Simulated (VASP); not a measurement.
# Rb (P6_3/mmc) in VASP: further runs

The runs below take Rb through single point, with LDA.

Program: VASP 6.6.1. These are calculated values, not measurements. Logs are shortened: lines on timing, memory, paths and dates and some standing lists are left out, and cuts for length are marked.

### Step 1. The cell of the first run

Symmetry: P6_3/mmc, No. 194, hexagonal system. The conventional cell has a = 5.002 Å, b = 5.002 Å, c = 8.299 Å, α = 90.00°, β = 90.00°, γ = 120.00°.

This isn't the form of Rb at room conditions, which is bcc.

### Step 2. Single point, LDA

INCAR

```
SYSTEM = Rb
PREC     = Accurate       ! precision mode
ENCUT    = 500            ! plane-wave cutoff, eV
EDIFF    = 1E-6           ! SCF threshold, eV
ISMEAR   = -1             ! smearing method
SIGMA    = 0.05           ! smearing width, eV
LREAL    = .FALSE.        ! projectors in reciprocal space
LASPH    = .TRUE.         ! aspherical terms in the spheres
NELM     = 120            ! most SCF steps
ALGO     = Normal         ! electronic algorithm
ISIF     = 2              ! what is computed and relaxed
LWAVE    = .FALSE.        ! write WAVECAR
LCHARG   = .FALSE.        ! write CHGCAR
GGA      = CA             ! functional
NBANDS   = 16             ! bands
GGA_COMPAT= .FALSE.
```

KPOINTS

```
regular mesh
0
G
  5 5 3
  0 0 0
```

POSCAR

```
Rb
1.0
    5.0019495200      0.0000000000      0.0000000000
   -2.5009747600      4.3318153485      0.0000000000
    0.0000000000      0.0000000000      8.2989446041
Rb
2
Direct
    0.3333333333      0.6666666667      0.2500000000
    0.6666666667      0.3333333333      0.7500000000
```

Potentials or basis: VASP PAW LDA potentials, release 64 (Rb_sv).

Command:

```console
$ cat potpaw_LDA.64/Rb_sv/POTCAR > POTCAR
$ mpirun -np 1 vasp_std > vasp.out
```

OUTCAR:

```text
SYSTEM = Rb
   PREC = Accurate
   ENCUT = 500
   EDIFF = 1E-6
   ISMEAR = -1
   LREAL = .FALSE.
   LASPH = .TRUE.
   NELM = 120
   ISIF = 2
   GGA = CA

 ion  position               nearest neighbor table
   1  0.333  0.667  0.250-   2 5.06   2 5.06   2 5.06   2 5.06   2 5.06   2 5.06
   2  0.667  0.333  0.750-   1 5.06   1 5.06   1 5.06   1 5.06   1 5.06   1 5.06

  LATTYP: Found a hexagonal cell.
 ALAT       =     5.0019495200
 C/A-ratio  =     1.6591420147

  Lattice vectors:

 A1 = (   5.0019495200,   0.0000000000,   0.0000000000)
 A2 = (  -2.5009747600,   4.3318153485,   0.0000000000)
 A3 = (   0.0000000000,   0.0000000000,   8.2989446041)

Analysis of symmetry for initial positions (statically):
=====================================================================
 Subroutine PRICEL returns:
 Original cell was already a primitive cell.

 Routine SETGRP: Setting up the symmetry group for a
 hexagonal supercell.

 Subroutine GETGRP returns: Found 24 space group operations
 (whereof 12 operations were pure point group operations)
 out of a pool of 24 trial point group operations.

The static configuration has the point symmetry D_3d.
 The point group associated with its full space group is D_6h.

Analysis of symmetry for dynamics (positions and initial velocities):
=====================================================================
 Subroutine PRICEL returns:
 Original cell was already a primitive cell.

 Routine SETGRP: Setting up the symmetry group for a
 hexagonal supercell.

 Subroutine GETGRP returns: Found 24 space group operations
 (whereof 12 operations were pure point group operations)
 out of a pool of 24 trial point group operations.

The dynamic configuration has the point symmetry D_3d.
 The point group associated with its full space group is D_6h.

 Subroutine INISYM returns: Found 24 space group operations
 (whereof 12 operations are pure point group operations),
 and found     1 'primitive' translations

----------------------------------------------------------------------------------------

                                     Primitive cell

  volume of cell :     179.8176

  direct lattice vectors                    reciprocal lattice vectors
     5.001949520  0.000000000  0.000000000     0.199922050  0.115425049  0.000000000
    -2.500974760  4.331815349  0.000000000     0.000000000  0.230850099  0.000000000
     0.000000000  0.000000000  8.298944604     0.000000000  0.000000000  0.120497250

  length of vectors
     5.001949520  5.001949516  8.298944604     0.230850098  0.230850099  0.120497250

  position of ions in fractional coordinates (direct lattice)
     0.333333333  0.666666667  0.250000000
     0.666666667  0.333333333  0.750000000

  ion indices of the primitive-cell ions
   primitive index   ion index
                 1           1
                 2           2

----------------------------------------------------------------------------------------

 KPOINTS: regular mesh

Automatic generation of k-mesh.
 Grid dimensions read from file:
 generate k-points for:    5    5    3

 Generating k-lattice:

  Cartesian coordinates                     Fractional coordinates (reciprocal lattice)
     0.039984410  0.023085010  0.000000000     0.200000000 -0.000000000  0.000000000
     0.000000000  0.046170020  0.000000000     0.000000000  0.200000000  0.000000000
     0.000000000  0.000000000  0.040165750     0.000000000  0.000000000  0.333333333

  Length of vectors
     0.046170020  0.046170020  0.040165750

  Shift w.r.t. Gamma in fractional coordinates (k-lattice)
     0.000000000  0.000000000  0.000000000

 Subroutine IBZKPT returns following result:
 ===========================================

 Found     10 irreducible k-points:

 Following reciprocal coordinates:
            Coordinates               Weight
  0.000000  0.000000  0.000000      1.000000
  0.200000 -0.000000  0.000000      6.000000
  0.400000 -0.000000  0.000000      6.000000
  0.200000  0.200000  0.000000      6.000000
  0.400000  0.200000  0.000000      6.000000
  0.000000  0.000000  0.333333      2.000000
  0.200000 -0.000000  0.333333     12.000000
  0.400000 -0.000000  0.333333     12.000000
  0.200000  0.200000  0.333333     12.000000
  0.400000  0.200000  0.333333     12.000000
   k-points           NKPTS =     10   k-points in BZ     NKDIM =     10   number of bands    NBANDS=     16
   number of dos      NEDOS =    301   number of ions     NIONS =      2
   total plane-waves  NPLWV =  82944
   dimension x,y,z NGX =    36 NGY =   36 NGZ =   64
   dimension x,y,z NGXF=    72 NGYF=   72 NGZF=  128
   ions per type =               2
   NGX,Y,Z   is equivalent  to a cutoff of  11.97, 11.97, 12.82 a.u.
   NGXF,Y,Z  is equivalent  to a cutoff of  23.93, 23.93, 25.64 a.u.
 SYSTEM =  Rb
   PREC   = accura    normal or accurate (medium, high low for compatibility)
   ISTART =      0    job   : 0-new  1-cont  2-samecut
   ICHARG =      2    charge: 1-file 2-atom 10-const
   ISPIN  =      1    spin polarized calculation?
   LNONCOLLINEAR =      F non collinear calculations
   LSORBIT =      F    spin-orbit coupling
   LASPH  =      T    aspherical Exc in radial PAW
   ENCUT  =  500.0 eV  36.75 Ry    6.06 a.u.   9.12  9.12 15.13*2*pi/ulx,y,z
   NELM   =    120;   NELMIN=  2; NELMDL= -5     # of ELM steps
   EDIFF  = 0.1E-05   stopping-criterion for ELM
   LREAL  =      F    real-space projection
   EDIFFG = 0.1E-04   stopping-criterion for IOM
   NSW    =      0    number of steps for IOM
   IBRION =     -1    ionic relax: 0-MD 1-quasi-New 2-CG
   NFREE  =      0    steps in history (QN), initial steepest desc. (CG)
   ISIF   =      2    stress and relaxation
   ISYM   =      2    0-nonsym 1-usesym 2-fastsym
   POTIM  = 0.5000    time-step for ionic-motion
   TEBEG  =    0.0;   TEEND  =   0.0 temperature during run
   PSTRESS=    0.0 pullay stress
   NELECT =      18.0000    total number of electrons
   NUPDOWN=      -1.0000    fix difference up-down
   EMIN   =  10.00;   EMAX   =-10.00  energy-range for DOS
   EFERMI =   0.00;   METHOD = LEGACY
   ISMEAR =    -1;   SIGMA  =   0.05  broadening in eV -4-tet -1-fermi 0-gaus
   EFERMI_NEDOS =   21; number of points for ismear=-14 and -15
   IALGO  =     38    algorithm
   IMIX   =      4    mixing-type and parameters
     AMIX     =   0.40;   BMIX     =  1.00
     AMIX_MAG =   1.60;   BMIX_MAG =  1.00
  volume/ion in A,a.u.               =      89.91       606.73
  Fermi-wavevector in a.u.,A,eV,Ry     =   0.760131  1.436439  7.861429  0.577799
  Thomas-Fermi vector in A             =   1.859080
   LORBIT       =      0    0 simple, 1 ext, 2 COOP (PROOUT), +10 PAW based schemes
   GGA     = CA    functional components
   LHFCALC =     F    Hartree Fock is set to
   AEXX    =    0.0000 exact exchange contribution
   IVDW    =     0    specifies the selected vdW correction
   LEPSILON=     F    determine dielectric tensor
   LRPA    =     F    only Hartree local field effects (RPA)
 non-spin polarized calculation
  energy-cutoff  :      500.00
  volume of cell :      179.82
 maximum number of plane-waves:      4585
   NGX = 19   NGY = 19   NGZ = 31

 number of electron      18.0000000 magnetization

 Free energy of the ion-electron system (eV)
  ---------------------------------------------------
  ext. energy  EPLUGINS =         0.00000000
  ---------------------------------------------------
  free energy    TOTEN  =        -2.13237560 eV

  energy without entropy =       -2.12131641  energy(sigma->0) =       -2.12684601

 E-fermi :  -0.0935     XC(G=0):  -5.7068

 val. band max:       -0.1397225910   @ k =   0.0000   0.0000   0.0000
 cond. band min:      -0.0424349821   @ k =   0.2000   0.2000   0.3333
 fundamental gap:      0.0972876089
 Fermi energy:        -0.0935270584

 k-point     1 :       0.0000    0.0000    0.0000
  band No.  band energies     occupation
      1     -28.9670      2.00000
      2     -28.9632      2.00000
      3     -13.1662      2.00000
      4     -13.0794      2.00000
      5     -13.0794      2.00000
      6     -13.0687      2.00000
[... 8 lines left out ...]
     15       3.6316      0.00000
     16       3.6316      0.00000

 k-point     2 :       0.2000   -0.0000    0.0000
  band No.  band energies     occupation
      1     -28.9657      2.00000
      2     -28.9625      2.00000
      3     -13.1540      2.00000
      4     -13.1077      2.00000
      5     -13.0953      2.00000
      6     -13.0879      2.00000
[... 8 lines left out ...]
     15       3.5472      0.00000
     16       3.6894      0.00000

 k-point     3 :       0.4000   -0.0000    0.0000
  band No.  band energies     occupation
      1     -28.9633      2.00000
      2     -28.9616      2.00000
      3     -13.1539      2.00000
      4     -13.1397      2.00000
      5     -13.1285      2.00000
      6     -13.1010      2.00000
[... 8 lines left out ...]
     15       3.2450      0.00000
     16       4.1335      0.00000

 k-point     4 :       0.2000    0.2000    0.0000
  band No.  band energies     occupation
      1     -28.9638      2.00000
      2     -28.9617      2.00000
      3     -13.1346      2.00000
      4     -13.1329      2.00000
      5     -13.1318      2.00000
      6     -13.1010      2.00000
[... 8 lines left out ...]
     15       2.8062      0.00000
     16       3.6876      0.00000

 k-point     5 :       0.4000    0.2000    0.0000
  band No.  band energies     occupation
      1     -28.9623      2.00000
      2     -28.9615      2.00000
      3     -13.1526      2.00000
      4     -13.1382      2.00000
      5     -13.1188      2.00000
      6     -13.1152      2.00000
[... 8 lines left out ...]
     15       2.5344      0.00000
     16       3.0673      0.00000

 k-point     6 :       0.0000    0.0000    0.3333
  band No.  band energies     occupation
      1     -28.9661      2.00000
      2     -28.9642      2.00000
      3     -13.1422      2.00000
      4     -13.0935      2.00000
      5     -13.0762      2.00000
      6     -13.0762      2.00000
[... 8 lines left out ...]
     15       3.4147      0.00000
     16       3.4147      0.00000

 k-point     7 :       0.2000   -0.0000    0.3333
  band No.  band energies     occupation
      1     -28.9649      2.00000
      2     -28.9633      2.00000
      3     -13.1393      2.00000
      4     -13.1103      2.00000
      5     -13.0988      2.00000
      6     -13.0839      2.00000
[... 8 lines left out ...]
     15       3.4575      0.00000
     16       3.5826      0.00000

 k-point     8 :       0.4000   -0.0000    0.3333
  band No.  band energies     occupation
      1     -28.9629      2.00000
      2     -28.9620      2.00000
      3     -13.1607      2.00000
      4     -13.1518      2.00000
      5     -13.1071      2.00000
      6     -13.0959      2.00000
[... 8 lines left out ...]
     15       3.4241      0.00000
     16       3.8763      0.00000

 k-point     9 :       0.2000    0.2000    0.3333
  band No.  band energies     occupation
      1     -28.9633      2.00000
      2     -28.9622      2.00000
      3     -13.1465      2.00000
      4     -13.1392      2.00000
      5     -13.1076      2.00000
      6     -13.1036      2.00000
[... 8 lines left out ...]
     15       2.7792      0.00000
     16       3.7319      0.00000

 k-point    10 :       0.4000    0.2000    0.3333
  band No.  band energies     occupation
      1     -28.9621      2.00000
      2     -28.9617      2.00000
      3     -13.1571      2.00000
      4     -13.1505      2.00000
      5     -13.1211      2.00000
      6     -13.1095      2.00000
[... 8 lines left out ...]
     15       2.9543      0.00000
     16       3.6462      0.00000

------------------------ aborting loop because EDIFF is reached ----------------------------------------

  FORCE on cell =-STRESS in cart. coord.  units (eV):
  Direction    XX          YY          ZZ          XY          YZ          ZX
  --------------------------------------------------------------------------------------
  -------------------------------------------------------------------------------------
  Total       -0.4581641     -0.4581641     -0.4846992      0.0000000      0.0000000      0.0000000
  in kB       -4.0822490     -4.0822490     -4.3186775      0.0000000      0.0000000      0.0000000
  external PRESSURE =      -4.1610585 kB  Pullay stress =       0.0000000 kB

 VOLUME and BASIS-vectors are now :
 -----------------------------------------------------------------------------
  energy-cutoff  :      500.00
  volume of cell :      179.82
      direct lattice vectors                 reciprocal lattice vectors
     5.001949520  0.000000000  0.000000000     0.199922050  0.115425049  0.000000000
    -2.500974760  4.331815349  0.000000000     0.000000000  0.230850099  0.000000000
     0.000000000  0.000000000  8.298944604     0.000000000  0.000000000  0.120497250

 POSITION                                       TOTAL-FORCE (eV/Angst)
 -----------------------------------------------------------------------------------
     -0.00000      2.88788      2.07474         0.000000     -0.000000      0.000000
      2.50097      1.44394      6.22421        -0.000000      0.000000      0.000000
 -----------------------------------------------------------------------------------
    total drift:                               -0.000000      0.000000     -0.000000

  FREE ENERGIE OF THE ION-ELECTRON SYSTEM (eV)
  ---------------------------------------------------
  free  energy   TOTEN  =        -2.1323755979 eV

  energy  without entropy=       -2.1213164149  energy(sigma->0) =       -2.12684601
```

It took 20 s on 1 thread of Intel Xeon 8481C, shared host; peak memory 0.21 GiB.

What came out:

```yaml
Free_energy: -2.1324 eV
Pressure: -0.4 GPa
Band_gap_on_the_k_mesh: zero (bands 9 and 10 overlap by 1.40 eV)
```

### Step 3. Single point, LDA

This run uses another cell than the first one, of 92.27 Å³/atom.

INCAR

```
SYSTEM = Rb
ALGO = Normal
EDIFF = 1E-6
ENCUT = 500
GGA_COMPAT = .FALSE.
ISIF = 2
ISMEAR = -1
LASPH = .TRUE.
LCHARG = .FALSE.
LREAL = .FALSE.
LWAVE = .FALSE.
NBANDS = 16
NELM = 120
PREC = Accurate
SIGMA = 0.05
```

KPOINTS

```
k-points
0
G
  5 5 3
  0 0 0
```

POSCAR

```
Rb
1.0
    5.0454469165      0.0000000000      0.0000000000
   -2.5227234583      4.3694851988      0.0000000000
    0.0000000000      0.0000000000      8.3711129621
Rb
2
Direct
    0.3333333333      0.6666666667      0.2500000000
    0.6666666667      0.3333333333      0.7500000000
```

Potentials or basis: VASP PAW LDA potentials, release 64 (Rb_sv).

Command:

```console
$ cat potpaw_LDA.64/Rb_sv/POTCAR > POTCAR
$ mpirun -np 1 vasp_std > vasp.out
```

Run time: 14 s. Hardware: 1 thread of Intel Xeon 8481C, shared host; peak memory 0.24 GiB.

Results (log left out):

| Property | Result |
| --- | --- |
| Free energy | -2.1195 eV |
| Pressure | -0.5 GPa |
| Band gap on the k mesh | zero (bands 9 and 10 overlap by 1.38 eV) |

Levels at points of the mesh, in eV from the Fermi level:
| k point | band 6 | band 7 | band 8 | band 9 | band 10 | band 11 | band 12 | band 13 |
| --- | --- | --- | --- | --- | --- | --- | --- | --- |
| (0.00, 0.00, 0.00) | -12.99 | -12.99 | -12.99 | -2.05 | -0.04 | 0.58 | 3.30 | 3.34 |

### Step 4. Single point, LDA

This run uses another cell than the first one, of 87.54 Å³/atom.

INCAR

```
SYSTEM = Rb
PREC     = Accurate       ! precision mode
ENCUT    = 500            ! plane-wave cutoff, eV
EDIFF    = 1E-6           ! SCF threshold, eV
ISMEAR   = -1             ! smearing method
SIGMA    = 0.05           ! smearing width, eV
LREAL    = .False.        ! projectors in reciprocal space
LASPH    = .True.         ! aspherical terms in the spheres
NELM     = 120            ! most SCF steps
ALGO     = Normal         ! electronic algorithm
ISIF     = 2              ! what is computed and relaxed
LWAVE    = .False.        ! write WAVECAR
LCHARG   = .False.        ! write CHGCAR
NBANDS   = 16             ! bands
GGA_COMPAT= .False.
```

KPOINTS

```
regular mesh
0
Gamma
  5 5 3
  0 0 0
```

POSCAR

```
Rb
1.0
    4.9576821585      0.0000000000      0.0000000000
   -2.4788410792      4.2934786888      0.0000000000
    0.0000000000      0.0000000000      8.2254987646
Rb
2
Direct
    0.3333333333      0.6666666667      0.2500000000
    0.6666666667      0.3333333333      0.7500000000
```

Command:

```console
$ cat potpaw_LDA.64/Rb_sv/POTCAR > POTCAR
$ mpirun -np 1 vasp_std > vasp.out
```

Run time: 14 s. Hardware: 1 thread of Intel Xeon 8481C, shared host; peak memory 0.21 GiB.

It converged, with:

* Free energy: -2.1438 eV
* Pressure: -0.4 GPa
* Band gap on the k mesh: zero (bands 9 and 10 overlap by 1.42 eV)

Levels at points of the mesh, in eV from the Fermi level:
| k point | band 6 | band 7 | band 8 | band 9 | band 10 | band 11 | band 12 | band 13 |
| --- | --- | --- | --- | --- | --- | --- | --- | --- |
| (0.00, 0.00, 0.00) | -12.96 | -12.96 | -12.96 | -2.13 | -0.05 | 0.61 | 3.34 | 3.37 |

### Step 5. Overview

| cell | gap on the mesh (eV) | pressure (GPa) |
| --- | --- | --- |
| a = 5.002, b = 5.002, c = 8.299 Å, angles 90.0, 90.0, 120.0°, 2 atoms | none | -0.4 |
| a = 5.045, b = 5.045, c = 8.371 Å, angles 90.0, 90.0, 120.0°, 2 atoms | none | -0.5 |
| a = 4.958, b = 4.958, c = 8.225 Å, angles 90.0, 90.0, 120.0°, 2 atoms | none | -0.4 |

Alike in all rows: task single point; level LDA; potentials or basis VASP PAW LDA potentials, release 64 (Rb_sv); no spin polarisation; k mesh 5 × 5 × 3; cutoff (eV) 500; smearing fermi-dirac 0.05 eV.

Absolute energies hang on the potentials; compare differences alone.

The gap in the log of VASP goes by the Fermi energy; the results here count the filled bands.